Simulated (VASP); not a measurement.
# ScAlH6 (R-3m) in VASP: settings compared, part 2 of 2

VASP 6.6.1. The steps go on from the part before.

### 3 Relaxation of cell and atoms, PBEsol

This run uses another cell than the first one, of 10.25 Å³/atom.

INCAR reads:

```
SYSTEM = ScAlH6
ALGO = Normal ; EDIFF = 1E-7
EDIFFG = -0.01 ; ENCUT = 600
GGA = PS ; IBRION = 2
ISIF = 3 ; ISMEAR = -1
LASPH = .True. ; LCHARG = .False.
LREAL = .False. ; LWAVE = .False.
NELM = 100 ; NSW = 100
PREC = Accurate ; SIGMA = 0.03
```

KPOINTS reads:

```
k-points
0
Gamma
  6 6 6
  0 0 0
```

POSCAR reads:

```
ScAlH6
1.0
    3.3258298800      1.9201687800      2.1407911600
   -3.3258298800      1.9201687800      2.1407911600
    0.0000000000     -3.8403375600      2.1407911600
Sc Al H
1 1 6
Direct
    0.5000000000      0.5000000000      0.5000000000
    0.0000000000      0.0000000000      0.0000000000
    0.9399501200      0.2918228700      0.2918228700
    0.2918228700      0.9399501200      0.2918228700
    0.2918228700      0.2918228700      0.9399501200
    0.0600498800      0.7081771300      0.7081771300
    0.7081771300      0.0600498800      0.7081771300
    0.7081771300      0.7081771300      0.0600498800
```

Potentials or basis: VASP PAW PBE potentials, release 64 (Sc_sv, Al, H).

The run is started by

```bash
> cat potpaw_PBE.64/Sc_sv/POTCAR potpaw_PBE.64/Al/POTCAR potpaw_PBE.64/H/POTCAR > POTCAR
> mpirun -np 1 vasp_std > vasp.out
```

Run time: 6.8 min. Hardware: 1 thread of Intel Xeon 6975P-C (Granite Rapids), shared host; peak memory 0.25 GiB.

It converged, with:

- Free energy: -31.9388 eV
- Relaxed volume: 7.21 Å³/atom
- Relaxed cell: a = 3.912 Å, b = 3.912 Å, c = 3.912 Å, α = 98.47°, β = 98.47°, γ = 98.47°
- Space group after relaxing (to 0.1 Å): R-3m (No. 166)
- Energy gained by relaxing: 207.2 meV/atom
- Ionic steps: 12
- Pressure after relaxing: 0.1 GPa
- Largest force after relaxing: 0.009 eV/Å
- Band gap on the k mesh: 1.11 eV (least direct gap 1.76 eV)

Forces on the atoms (eV/Å):
```
Sc   0.000  0.000  0.000
Al   0.000  0.000  0.000
H    0.008  0.004  0.002
H   -0.008  0.004  0.002
H    0.000 -0.009  0.002
H   -0.008 -0.004 -0.002
H    0.008 -0.004 -0.002
H    0.000  0.009 -0.002
```

Step by step:
```
step  energy change (eV)  largest force (eV/Å)  pressure (GPa)  volume (Å³)
   1              0.0000                0.4767          -13.43        82.03
   2             -0.8301                0.7134           -9.24        72.23
   3             -1.2774                0.9849           -0.98        62.87
   4             -1.2943                1.0796            3.07        59.93
   5             -1.5833                0.2726            2.85        57.31
   6             -1.5968                0.1158            3.09        56.58
   7             -1.6504                0.0761           -0.31        58.14
   8             -1.6521                0.0746           -1.04        58.50
   9             -1.6566                0.0341           -0.38        58.07
  10             -1.6571                0.0367           -0.09        57.88
  11             -1.6576                0.0215           -0.02        57.80
  12             -1.6578                0.0092            0.06        57.69
```

Final structure:
```
Sc Al H
1.0
     2.96295    1.71066    1.89690
    -2.96295    1.71066    1.89690
     0.00000   -3.42133    1.89690
Sc Al H
1 1 6
Direct
  0.50000 0.50000 0.50000
  0.00000 0.00000 0.00000
  0.94189 0.32268 0.32268
  0.32268 0.94189 0.32268
  0.32268 0.32268 0.94189
  0.05811 0.67732 0.67732
  0.67732 0.05811 0.67732
  0.67732 0.67732 0.05811
```

Levels at points of the mesh, in eV from the valence-band top:
```tsv
k point	band 6	band 7	band 8	band 9	band 10	band 11	band 12	band 13	band 14	band 15
(0.00, 0.00, 0.00)	-3.58	-3.58	-2.50	-1.74	-1.74	1.11	2.19	2.19	4.83	5.65
(0.50, 0.00, 0.00)	-7.47	-3.91	-2.89	-0.68	0.00	1.76	2.04	2.85	4.13	4.57
(0.50, 0.50, 0.00)	-6.04	-5.17	-4.68	-1.04	-0.87	1.17	2.77	2.89	3.73	5.22
(0.50, 0.50, 0.50)	-4.76	-4.39	-4.39	-4.03	-4.03	2.78	2.78	2.94	3.59	4.33
```

Caveat: the volume moved by over 15 % at a fixed basis, so the end points are rough; the PAW data sets were made with another functional, which shifts forces and pressure a little. A k mesh can miss the band edges.

### 4 Relaxation of cell and atoms, r2SCAN+rVV10

This run uses another cell than the first one, of 7.20 Å³/atom.

POSCAR reads:

```
ScAlH6
1.0
    2.9618675013      1.7100349992      1.8956988298
   -2.9618675013      1.7100349992      1.8956988298
    0.0000000000     -3.4200699984      1.8956988298
Sc Al H
1 1 6
Direct
    0.5000000000      0.5000000000      0.5000000000
    0.0000000000      0.0000000000      0.0000000000
    0.9425048724      0.3229893421      0.3229893421
    0.3229893421      0.9425048724      0.3229893421
    0.3229893421      0.3229893421      0.9425048724
    0.0574951276      0.6770106579      0.6770106579
    0.6770106579      0.0574951276      0.6770106579
    0.6770106579      0.6770106579      0.0574951276
```

INCAR.step1 reads:

```
  PREC = Accurate
  ENCUT = 600
  ISMEAR = -1
  SIGMA = 0.03
  LREAL = False
  LASPH = True
  NELM = 100
  GGA = PE
  ALGO = Normal
  EDIFF = 1E-4
  LWAVE = True
  LCHARG = False
```

INCAR.step2 reads:

```
  PREC = Accurate
  ENCUT = 600
  EDIFF = 1E-7
  ISMEAR = -1
  SIGMA = 0.03
  LREAL = False
  LASPH = True
  NELM = 100
  ALGO = Normal
  ISIF = 3
  LWAVE = False
  LCHARG = False
  METAGGA = R2SCAN
  LMIXTAU = True
  LUSE_VDW = True
  IVDW_NL = 2
  BPARAM = 11.95
  CPARAM = 0.0093
  IBRION = 2
  NSW = 100
  EDIFFG = -0.01
  ISTART = 1
```

KPOINTS reads:

```
regular mesh
0
Gamma
  6 6 6
```

The run is started by

```bash
> cat potpaw_PBE.64/Sc_sv/POTCAR potpaw_PBE.64/Al/POTCAR potpaw_PBE.64/H/POTCAR > POTCAR
> cp INCAR.step1 INCAR
> mpirun -np 1 vasp_std > vasp.out
> cp INCAR.step2 INCAR
> mpirun -np 1 vasp_std > vasp.out
```

Run time: 13 min. Hardware: 1 thread of Intel Xeon 6975P-C (Granite Rapids), shared host; peak memory 0.34 GiB.

The run converged. Its results:

```
Free energy                           : -40.0906 eV
Relaxed volume                        : 7.35 Å³/atom
Relaxed cell                          : a = 3.939 Å, b = 3.939 Å, c = 3.939 Å, α = 98.64°, β = 98.64°, γ = 98.64°
Space group after relaxing (to 0.1 Å) : R-3m (No. 166)
Energy gained by relaxing             : 3.7 meV/atom
Ionic steps                           : 8
Pressure after relaxing               : 0.0 GPa
Largest force after relaxing          : 0.006 eV/Å
Band gap on the k mesh                : 1.62 eV (least direct gap 2.28 eV)
```

Forces in eV/Å, atoms in the order of the input:
```
Sc   0.000  0.000  0.000
Al   0.000  0.000  0.000
H   -0.003 -0.002 -0.005
H    0.003 -0.002 -0.005
H    0.000  0.003 -0.005
H    0.003  0.002  0.005
H   -0.003  0.002  0.005
H    0.000 -0.003  0.005
```

Stress tensor (GPa, compression positive):
```
-0.09  0.00  0.00
 0.00 -0.09  0.00
 0.00  0.00  0.12
```

Step by step:
| step | energy change (eV) | largest force (eV/Å) | pressure (GPa) | volume (Å³) |
| --- | --- | --- | --- | --- |
| 1 | 0.0000 | 0.2852 | 0.68 | 57.61 |
| 2 | -0.0191 | 0.1473 | 0.77 | 57.87 |
| 3 | -0.0267 | 0.0510 | 0.94 | 58.17 |
| 4 | -0.0289 | 0.0304 | 0.17 | 58.65 |
| 5 | -0.0291 | 0.0224 | -0.18 | 58.87 |
| 6 | -0.0291 | 0.0232 | -0.14 | 58.85 |
| 7 | -0.0294 | 0.0138 | -0.08 | 58.82 |
| 8 | -0.0294 | 0.0060 | -0.02 | 58.79 |

Final structure:
```cif
data_structure
_symmetry_space_group_name_H-M 'P 1'
_symmetry_Int_Tables_number 1
_cell_length_a 3.9389
_cell_length_b 3.9389
_cell_length_c 3.9389
_cell_angle_alpha 98.642
_cell_angle_beta 98.642
_cell_angle_gamma 98.642
_cell_volume 58.79
loop_
_atom_site_label
_atom_site_type_symbol
_atom_site_fract_x
_atom_site_fract_y
_atom_site_fract_z
_atom_site_occupancy
Sc1 Sc 0.50000 0.50000 0.50000 1
Al1 Al 0.00000 0.00000 0.00000 1
H1 H 0.94092 0.31659 0.31659 1
H2 H 0.31659 0.94092 0.31659 1
H3 H 0.31659 0.31659 0.94092 1
H4 H 0.05908 0.68341 0.68341 1
H5 H 0.68341 0.05908 0.68341 1
H6 H 0.68341 0.68341 0.05908 1
```

Levels at points of the mesh, in eV from the valence-band top:
```csv
k point,band 8,band 9,band 10,band 11,band 12,band 13
"(0.00, 0.00, 0.00)",-2.58,-1.73,-1.73,1.62,2.64,2.64
"(0.50, 0.00, 0.00)",-2.87,-0.58,0.00,2.28,2.47,3.29
"(0.50, 0.50, 0.00)",-4.43,-1.06,-0.74,1.70,3.19,3.38
"(0.50, 0.50, 0.50)",-4.23,-3.82,-3.82,3.19,3.19,3.98
```

Caveat: the PAW data sets were made with another functional, which shifts forces and pressure a little.

### 5 Summary

| task | level | cell | k mesh | cutoff (eV) | gap on the mesh (eV) | pressure (GPa) | relaxed volume (Å³/atom) | largest force (eV/Å) |
| --- | --- | --- | --- | --- | --- | --- | --- | --- |
| single point | r2SCAN+rVV10 | a = 3.934 Å, angles 98.6°, 8 atoms, atomic positions A | 8 × 8 × 8 | 520 | 1.60 | 0.0 | - | 0.02 |
| relaxation of cell and atoms | PBEsol | relaxed from a = 4.397 Å, angles 98.3°, 8 atoms, atomic positions B | 6 × 6 × 6 | 600 | 1.11 | 0.1 | 7.21 | 0.01 |
| relaxation of cell and atoms | r2SCAN+rVV10 | relaxed from a = 3.910 Å, angles 98.5°, 8 atoms, atomic positions C | 6 × 6 × 6 | 600 | 1.62 | 0.0 | 7.35 | 0.01 |

Alike in all rows: potentials or basis VASP PAW PBE potentials, release 64 (Sc_sv, Al, H); no spin polarisation; smearing fermi-dirac 0.03 eV.

Caveats: the PAW data sets were made with another functional, which shifts forces and pressure a little; the volume moved by over 15 % at a fixed basis, so the end points are rough (at least some runs).

Total energies depend on the potentials used, so only differences within one code and one set of settings carry meaning.
